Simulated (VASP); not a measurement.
# FePt (P4/mmm) in VASP: notebook

FePt is run at these levels: PBE; tasks: single point.

All numbers are computed with VASP 6.6.1; they aren't measurements. Logs are shortened: lines on timing, memory, paths and dates and some standing lists are left out, and cuts for length are marked.

**1. The cell of the first run**

It takes space group P4/mmm (No. 123, tetragonal). The conventional cell has a = 2.668 Å, b = 2.668 Å, c = 3.644 Å, α = 90.00°, β = 90.00°, γ = 90.00°. Within 3.5 Å of Fe (site symmetry 4/mmm) lie 8 Pt at 2.62 Å and 4 Fe at 2.67 Å. Within 3.5 Å of Pt (site symmetry 4/mmm) lie 8 Fe at 2.62 Å and 4 Pt at 2.67 Å.

**2. Single point, PBE, collinear spin, ferromagnetic start**

The input, INCAR:

```
PREC = Accurate
ENCUT = 520
EDIFF = 1E-6
ISMEAR = 1
SIGMA = 0.1
LREAL = False
LASPH = True
NELM = 150
ALGO = Normal
ISIF = 2
LWAVE = False
LCHARG = False
ISPIN = 2
MAGMOM = 3.5 0
LORBIT = 11
LMAXMIX = 4
GGA = PE
NBANDS = 20
```

The input, KPOINTS:

```
regular mesh
0
Gamma
  10 10 7
```

The input, POSCAR:

```
FePt
1.0
    2.6679027671      0.0000000000      0.0000000000
    0.0000000000      2.6679027671      0.0000000000
    0.0000000000      0.0000000000      3.6440603244
Fe Pt
1 1
Direct
    0.0000000000      0.0000000000      0.0000000000
    0.5000000000      0.5000000000      0.5000000000
```

Potentials or basis: VASP PAW PBE potentials, release 64 (Fe, Pt).

Launch:

```
$ cat potpaw_PBE.64/Fe/POTCAR potpaw_PBE.64/Pt/POTCAR > POTCAR
$ mpirun -np 1 vasp_std > vasp.out
```

OUTCAR:

```text
PREC = Accurate
   ENCUT = 520
   EDIFF = 1E-6
   ISMEAR = 1
   LREAL = False
   LASPH = True
   NELM = 150
   ISIF = 2
   ISPIN = 2
   LORBIT = 11
   GGA = PE

 ion  position               nearest neighbor table
   1  0.000  0.000  0.000-   2 2.62   2 2.62   2 2.62   2 2.62   2 2.62   2 2.62   2 2.62   2 2.62

   2  0.500  0.500  0.500-   1 2.62   1 2.62   1 2.62   1 2.62   1 2.62   1 2.62   1 2.62   1 2.62

  LATTYP: Found a simple tetragonal cell.
 ALAT       =     2.6679027671
 C/A-ratio  =     1.3658894804

  Lattice vectors:

 A1 = (   2.6679027671,   0.0000000000,   0.0000000000)
 A2 = (   0.0000000000,   2.6679027671,   0.0000000000)
 A3 = (   0.0000000000,   0.0000000000,   3.6440603244)

Analysis of symmetry for initial positions (statically):
=====================================================================
 Subroutine PRICEL returns:
 Original cell was already a primitive cell.

 Routine SETGRP: Setting up the symmetry group for a
 simple tetragonal supercell.

 Subroutine GETGRP returns: Found 16 space group operations
 (whereof 16 operations were pure point group operations)
 out of a pool of 16 trial point group operations.

The static configuration has the point symmetry D_4h.

Analysis of symmetry for dynamics (positions and initial velocities):
=====================================================================
 Subroutine PRICEL returns:
 Original cell was already a primitive cell.

 Routine SETGRP: Setting up the symmetry group for a
 simple tetragonal supercell.

 Subroutine GETGRP returns: Found 16 space group operations
 (whereof 16 operations were pure point group operations)
 out of a pool of 16 trial point group operations.

The dynamic configuration has the point symmetry D_4h.

Analysis of structural, dynamic, and magnetic symmetry:
=====================================================================
 Subroutine PRICEL returns:
 Original cell was already a primitive cell.

 Routine SETGRP: Setting up the symmetry group for a
 simple tetragonal supercell.

 Subroutine GETGRP returns: Found 16 space group operations
 (whereof 16 operations were pure point group operations)
 out of a pool of 16 trial point group operations.

The overall configuration has the point symmetry D_4h.

 Subroutine INISYM returns: Found 16 space group operations
 (whereof 16 operations are pure point group operations),
 and found     1 'primitive' translations

[... 115 lines left out ...]
  volume/ion in A,a.u.               =      12.97        87.52
  Fermi-wavevector in a.u.,A,eV,Ry     =   1.449407  2.738983 28.582873  2.100782
  Thomas-Fermi vector in A             =   2.567138
   LORBIT       =     11    0 simple, 1 ext, 2 COOP (PROOUT), +10 PAW based schemes
   GGA     = PE    functional components
   LHFCALC =     F    Hartree Fock is set to
   AEXX    =    0.0000 exact exchange contribution
   IVDW    =     0    specifies the selected vdW correction
   LEPSILON=     F    determine dielectric tensor
   LRPA    =     F    only Hartree local field effects (RPA)
 spin polarized calculation
 Methfessel and Paxton  Order N= 1 SIGMA  =   0.10
  energy-cutoff  :      520.00
  volume of cell :       25.94
 maximum number of plane-waves:       720
 NGX is ok and might be reduce to    20

 number of electron      18.0000006 magnetization       3.1884459

 Free energy of the ion-electron system (eV)
  ---------------------------------------------------
  ext. energy  EPLUGINS =         0.00000000
  ---------------------------------------------------
  free energy    TOTEN  =       -14.69291701 eV

  energy without entropy =      -14.69208772  energy(sigma->0) =      -14.69264058

 E-fermi :   9.6055     XC(G=0): -13.4190

 val. band max:        9.5707180100   @ k =   0.5000   0.4000   0.1429
 cond. band min:       9.6072575740   @ k =   0.5000   0.2000   0.4286
 fundamental gap:      0.0365395640
 Fermi energy:         9.6055446555

 spin component 1

 k-point     1 :       0.0000    0.0000    0.0000
  band No.  band energies     occupation
      1      -0.5143      1.00000
      2       2.7461      1.00000
      3       2.8968      1.00000
      4       5.9877      1.00000
      5       5.9877      1.00000
      6       6.6099      1.00000
[... 541 lines left out ...]
     19      33.2762      0.00000
     20      33.7340      0.00000

 [... further k-points ...]

 spin component 2

 k-point     1 :       0.0000    0.0000    0.0000
  band No.  band energies     occupation
      1      -0.3727      1.00000
      2       3.2743      1.00000
      3       3.3030      1.00000
      4       7.0186      1.00000
      5       7.0186      1.00000
      6       8.6643      1.00000
[... 541 lines left out ...]
     19      33.4762      0.00000
     20      34.0082      0.00000

 [... further k-points ...]

------------------------ aborting loop because EDIFF is reached ----------------------------------------

  FORCE on cell =-STRESS in cart. coord.  units (eV):
  Direction    XX          YY          ZZ          XY          YZ          ZX
  --------------------------------------------------------------------------------------
  -------------------------------------------------------------------------------------
  Total        3.0155777      3.0155777      3.0844532      0.0000000      0.0000000      0.0000000
  in kB      186.2754205    186.2754205    190.5299357      0.0000000      0.0000000      0.0000000
  external PRESSURE =     187.6935923 kB  Pullay stress =       0.0000000 kB

 VOLUME and BASIS-vectors are now :
 -----------------------------------------------------------------------------
  energy-cutoff  :      520.00
  volume of cell :       25.94
      direct lattice vectors                 reciprocal lattice vectors
     2.667902767  0.000000000  0.000000000     0.374826254  0.000000000  0.000000000
     0.000000000  2.667902767  0.000000000     0.000000000  0.374826254  0.000000000
     0.000000000  0.000000000  3.644060324     0.000000000  0.000000000  0.274419167

 POSITION                                       TOTAL-FORCE (eV/Angst)
 -----------------------------------------------------------------------------------
      0.00000      0.00000      0.00000         0.000000      0.000000      0.000000
      1.33395      1.33395      1.82203         0.000000      0.000000      0.000000
 -----------------------------------------------------------------------------------
    total drift:                               -0.000000      0.000000      0.000000

  FREE ENERGIE OF THE ION-ELECTRON SYSTEM (eV)
  ---------------------------------------------------
  free  energy   TOTEN  =       -14.6929170130 eV

  energy  without entropy=      -14.6920877224  energy(sigma->0) =      -14.69264058

 total charge

# of ion       s       p       d       tot
------------------------------------------
    1        0.434   0.506   6.184   7.124
    2        0.748   0.746   8.098   9.592
--------------------------------------------------
tot          1.182   1.252  14.282  16.716

 magnetization (x)

# of ion       s       p       d       tot
------------------------------------------
    1        0.004  -0.007   2.823   2.819
    2       -0.025  -0.069   0.428   0.334
--------------------------------------------------
tot         -0.022  -0.076   3.251   3.153
```

OSZICAR:

```text
N       E                     dE             d eps       ncg     rms          rms(c)
DAV:   1     0.927681869302E+02    0.92768E+02   -0.85149E+03  7252   0.101E+03
DAV:   2    -0.123158249957E+02   -0.10508E+03   -0.93196E+02  6908   0.220E+02
DAV:   3    -0.160083867640E+02   -0.36926E+01   -0.35965E+01  7796   0.471E+01
DAV:   4    -0.160505202784E+02   -0.42134E-01   -0.42108E-01  7620   0.421E+00
DAV:   5    -0.160515733460E+02   -0.10531E-02   -0.10530E-02  8020   0.744E-01    0.186E+01
DAV:   6    -0.167356599949E+02   -0.68409E+00   -0.86558E+00  7536   0.589E+01    0.212E+01
DAV:   7    -0.148790388757E+02    0.18566E+01   -0.58642E+00  8620   0.570E+01    0.922E+00
DAV:   8    -0.147671498795E+02    0.11189E+00   -0.32685E-01  8876   0.815E+00    0.417E+00
DAV:   9    -0.147043508169E+02    0.62799E-01   -0.70640E-02  9804   0.483E+00    0.193E+00
DAV:  10    -0.146932782662E+02    0.11073E-01   -0.26468E-02 10244   0.278E+00    0.587E-01
DAV:  11    -0.146929827302E+02    0.29554E-03   -0.25993E-03  9948   0.758E-01    0.277E-01
DAV:  12    -0.146929257106E+02    0.57020E-04   -0.10529E-04  8684   0.119E-01    0.872E-02
DAV:  13    -0.146929170625E+02    0.86481E-05   -0.34166E-05  8508   0.642E-02    0.323E-02
DAV:  14    -0.146929170130E+02    0.49544E-07   -0.71675E-06  9132   0.430E-02
   1 F= -.14692917E+02 E0= -.14692641E+02  d E =-.829291E-03  mag=     3.1897
```

stdout:

```text
POSCAR found type information on POSCAR FePt
 POSCAR found :  2 types and       2 ions
 scaLAPACK will be used
 LDA part: xc-table for (Slater+PW92), standard interpolation
 POSCAR, INCAR and KPOINTS ok, starting setup
 FFT: planning ... GRIDC
 FFT: planning ... GRID_SOFT
 FFT: planning ... GRID
 WAVECAR not read
 entering main loop
```

It took 41 s on 1 thread of Intel Xeon 8481C, shared host; peak memory 0.2 GiB.

Results:

- Free energy: -14.6929 eV
- Pressure: 18.8 GPa
- Net moment: 3.19 μB per cell
- Site moments: Fe +2.82; Pt +0.33 μB
- Valence electrons inside the program's atomic spheres: Fe 7.12; Pt 9.59

Levels at points of the mesh, in eV from the Fermi level:
Spin up:
```
           k point  band 8  band 9  band 10  band 11  band 12  band 13  band 14  band 15
(0.00, 0.00, 0.00)   -1.90   -0.47    -0.25    -0.25     2.33    10.53    12.06    12.06
(0.50, 0.00, 0.00)   -2.51   -2.09    -1.73     0.35     2.28    10.84    11.08    13.29
(0.50, 0.50, 0.00)   -0.31   -0.31     0.68     1.62     1.62     8.23    10.83    11.18
```
Spin down:
| k point | band 4 | band 5 | band 6 | band 7 | band 8 | band 9 | band 10 | band 11 | band 12 | band 13 |
| --- | --- | --- | --- | --- | --- | --- | --- | --- | --- | --- |
| (0.00, 0.00, 0.00) | -2.59 | -2.59 | -0.94 | -0.81 | 0.58 | 1.75 | 1.77 | 1.77 | 2.52 | 11.37 |
| (0.50, 0.00, 0.00) | -3.73 | -2.68 | -1.47 | -1.38 | -1.09 | 0.46 | 0.65 | 2.62 | 2.73 | 11.63 |
| (0.50, 0.50, 0.00) | -5.20 | 1.07 | 1.34 | 1.72 | 1.77 | 1.77 | 1.81 | 1.86 | 1.86 | 9.07 |

Caveat: the cell stands under pressure; spin-orbit coupling is left out, which moves the levels of the heavy elements.

**3. Single point, PBE, collinear spin, ferromagnetic start**

This run uses another cell than the first one, of 13.24 Å³/atom.

The input, INCAR:

```
SYSTEM = FePt
PREC = Accurate
ENCUT = 520
EDIFF = 1E-7
ISMEAR = 1
SIGMA = 0.1
LREAL = .FALSE.
LASPH = .TRUE.
NELM = 150
ALGO = Normal
ISIF = 2
LWAVE = .FALSE.
LCHARG = .TRUE.
ISPIN = 2
MAGMOM = 3.5 0
LORBIT = 11
LMAXMIX = 4
GGA = PE
LELF = .TRUE.
LVHAR = .TRUE.
NBANDS = 20
```

The input, KPOINTS:

```
Automatic mesh
0
G
  10 10 7
  0 0 0
```

The input, POSCAR:

```
FePt
1.0
    2.6866914338      0.0000000000      0.0000000000
    0.0000000000      2.6866914338      0.0000000000
    0.0000000000      0.0000000000      3.6697235666
Fe Pt
1 1
Direct
    0.0000000000      0.0000000000      0.0000000000
    0.5000000000      0.5000000000      0.5000000000
```

Potentials or basis: VASP PAW PBE potentials, release 64 (Fe, Pt).

Launch:

```
$ cat potpaw_PBE.64/Fe/POTCAR potpaw_PBE.64/Pt/POTCAR > POTCAR
$ mpirun -np 1 vasp_std > vasp.out
```

Run time: 50 s. Hardware: 1 thread of Intel Xeon 8481C, shared host; peak memory 0.2 GiB.

It converged, with:

* Free energy: -14.7475 eV
* Pressure: 12.8 GPa
* Net moment: 3.20 μB per cell
* Site moments: Fe +2.84; Pt +0.33 μB
* Valence electrons inside the program's atomic spheres: Fe 7.08; Pt 9.54

Stress tensor (GPa, compression positive):
```
12.63  0.00  0.00
 0.00 12.63  0.00
 0.00  0.00 13.16
```

Levels at points of the mesh, in eV from the Fermi level:
Spin up:
| k point | band 9 | band 10 | band 11 | band 12 | band 13 | band 14 |
| --- | --- | --- | --- | --- | --- | --- |
| (0.00, 0.00, 0.00) | -0.51 | -0.32 | -0.32 | 2.29 | 10.24 | 11.91 |
| (0.50, 0.00, 0.00) | -2.12 | -1.72 | 0.26 | 2.17 | 10.69 | 10.88 |
| (0.50, 0.50, 0.00) | -0.38 | 0.61 | 1.60 | 1.60 | 7.99 | 10.53 |
Spin down:
```csv
k point,band 6,band 7,band 8,band 9,band 10,band 11
"(0.00, 0.00, 0.00)",-0.91,-0.82,0.56,1.71,1.71,1.71
"(0.50, 0.00, 0.00)",-1.46,-1.33,-1.04,0.47,0.65,2.50
"(0.50, 0.50, 0.00)",1.29,1.68,1.74,1.74,1.76,1.80
```

Caveat: the cell stands under pressure; spin-orbit coupling is left out, which moves the levels of the heavy elements.
